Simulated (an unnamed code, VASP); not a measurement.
# One calculation of In2SbN, two programs

The input INCAR:

```
ALGO = Normal
EDIFF = 1E-6
ENCUT = 520
GGA = PE
ISIF = 2
ISMEAR = 0
LASPH = True
LCHARG = False
LREAL = False
LWAVE = False
NBANDS = 26
NELM = 80
PREC = Accurate
SIGMA = 0.1
```

Contents of KPOINTS:

```
k-points
0
Gamma
  4 4 4
```

POSCAR

```
In2SbN
1.0
    4.3539818000      0.0000000000      0.0000000000
    0.0000000000      4.3539818000      0.0000000000
    0.0000000000      0.0000000000      6.1344085200
In Sb N
2 1 1
Direct
    0.0000000000      0.5000000000      0.2333653700
    0.5000000000      0.0000000000      0.7666346300
    0.0000000000      0.0000000000      0.0000000000
    0.5000000000      0.5000000000      0.5000000000
```

Input for the unnamed code:

```yaml
crystal:
  lattice:
    - [4.3539818, 0.0, 0.0]
    - [0.0, 4.3539818, 0.0]
    - [0.0, 0.0, 6.13440852]
  atoms:
    - { symbol: In, position: [0.0, 0.5, 0.23336537] }
    - { symbol: In, position: [0.5, 0.0, 0.76663463] }
    - { symbol: Sb, position: [0.0, 0.0, 0.0] }
    - { symbol: "N", position: [0.5, 0.5, 0.5] }
basis:
  ecutwfc: 420
kpoints:
  mp_grid: { grid: [4, 4, 4] }
hamiltonian:
  xc: pbe
scf:
  occupations: { method: gaussian, width: 0.1 }
  lower_state_search: "off"
output:
  forces: true
  stress: true
  eigenvalues: true
```

Change from the starting cell: species swapped into the AlInSb2 type (P-4m2, No. 115).

Alike in both runs: task single point; functional PBE; k mesh 4 × 4 × 4; occupations gaussian, width 0.1 eV; no spin polarisation.

```csv
,VASP,unnamed code
version,VASP 6.6.1,unnamed code
potentials or method,"VASP PAW PBE potentials, release 64 (In_d, Sb, N)","scalar-relativistic, plane waves, PAW"
plane-wave cutoff (eV),520,420
valence electrons in the cell,36,46
```

The unnamed code gave:

| Item | Value |
| --- | --- |
| gap on the k mesh at the Fermi level (eV) | none |
| pressure (GPa) | 0.8 |
| traceless stress, the component that is largest in VASP (GPa) | -2.51 |
| rms of the force components (eV/Å) | 1.739 |

Question: Estimate VASP's values.

Answer: gap on the k mesh at the Fermi level (eV): none; pressure (GPa): 0.8; traceless stress, the component that is largest in VASP (GPa): -2.52; rms of the force components (eV/Å): 1.738.

Atom by atom the forces differ by 0.001 eV/Å (rms over components). A gap of «none» marks a metal or a gap that the smearing closes. VASP's potentials hold 36 valence electrons a cell and the unnamed code's 46, so a difference there can come from the potentials and not from the codes.

The k mesh is coarse, so the values compare programs but aren't converged. Spin-orbit coupling is off throughout.

Time and hardware:

|  | unnamed code | VASP |
| --- | --- | --- |
| wall time | 9.6 s | not given |
| run on | 1 thread | 1 core |
| processor | Intel Xeon at 2.5 GHz (Skylake/Cascade Lake) | Intel Xeon Platinum 8259CL (Skylake/Cascade Lake) |
| launch command | `dft run input.yaml --threads 1 --pin off --max-ram 2560MiB --backend cpu --events-out ev --progress --plain --runs-dir out` | `mpirun -np 1 vasp_std > vasp.out` |

Each run was timed once on a shared host, so it is rough. A run may also have computed things that aren't shown. The unnamed code was a development build.
